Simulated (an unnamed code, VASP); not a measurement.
## One calculation of BeS, two programs

File INCAR:

```
ALGO     = Normal         # electronic algorithm
EDIFF    = 1E-6           # SCF threshold, eV
ENCUT    = 600            # plane-wave cutoff, eV
GGA      = PS             # functional
GGA_COMPAT= F            
ISIF     = 2              # what is computed and relaxed
ISMEAR   = 0              # smearing method
LASPH    = T              # aspherical terms in the spheres
LCHARG   = F              # write CHGCAR
LREAL    = F              # projectors in reciprocal space
LWAVE    = F              # write WAVECAR
NBANDS   = 11             # bands
NELM     = 120            # most SCF steps
PREC     = Accurate       # precision mode
SIGMA    = 0.02           # smearing width, eV
```

The input KPOINTS:

```
k-points
0
Gamma
  9 9 9
```

The input POSCAR:

```
BeS
1.0
    3.3713973126      0.0000000000      0.0000000000
   -1.6856986563      2.9197157189      0.0000000000
    1.6856986563     -0.9732385730      2.8096136442
Be S
1 1
Direct
   -0.0008185596      0.0008185596      0.0024556787
    0.7508185596      0.2491814404      0.7475443213
```

Input for the unnamed code:

```yaml
crystal:
  lattice:
    - [3.3713973126, 0.0, 0.0]
    - [-1.6856986563, 2.9197157189, 0.0]
    - [1.6856986563, -0.973238573, 2.8096136442]
  atoms:
    - { symbol: Be, position: [-0.0008185596, 0.0008185596, 0.0024556787] }
    - { symbol: S, position: [0.7508185596, 0.2491814404, 0.7475443213] }
basis:
  ecutwfc: 420
kpoints:
  mp_grid: { grid: [9, 9, 9] }
  band_path: { path: [VBM, CBM], npoints: 2 }
hamiltonian:
  xc: pbesol
scf:
  occupations: { method: gaussian, width: 0.02 }
output:
  forces: true
  stress: true
  eigenvalues: true
```

Change from the starting cell: band edges of the strained film's bulk.

Alike in both runs: task single point; functional PBEsol; k mesh 9 × 9 × 9; occupations gaussian, width 0.02 eV; no spin polarisation.

|  | VASP | unnamed code |
| --- | --- | --- |
| version | VASP 6.6.1 | unnamed code |
| potentials or method | VASP PAW PBE potentials, release 64 (Be, S), cutoff 600 eV | scalar-relativistic, plane waves, PAW |
| valence electrons in the cell | 8 | 8 |

```csv
,VASP,unnamed code,unnamed code less VASP
gap on the k mesh at the Fermi level (eV),2.89,2.89,-0.004
least direct gap on the mesh (eV),5.28,5.25,-0.023
pressure (GPa),2.6,2.4,-0.19
"traceless stress, the component that is largest in VASP (GPa)",-2.38,-2.37,+0.009
```

VASP's potentials were made for PBE, not for PBEsol.

How long it took:

- unnamed code: 1.2 s of wall time on 2 threads of an Intel Xeon 6975P-C (Granite Rapids), started by `dft run input.yaml --threads 2 --pin off --max-ram 5120MiB --backend cpu --events-out ev --progress --plain --runs-dir out`.

Each run was timed once on a host shared with other jobs, which can slow it. A run may also have computed things that aren't shown. The unnamed code was a development build.
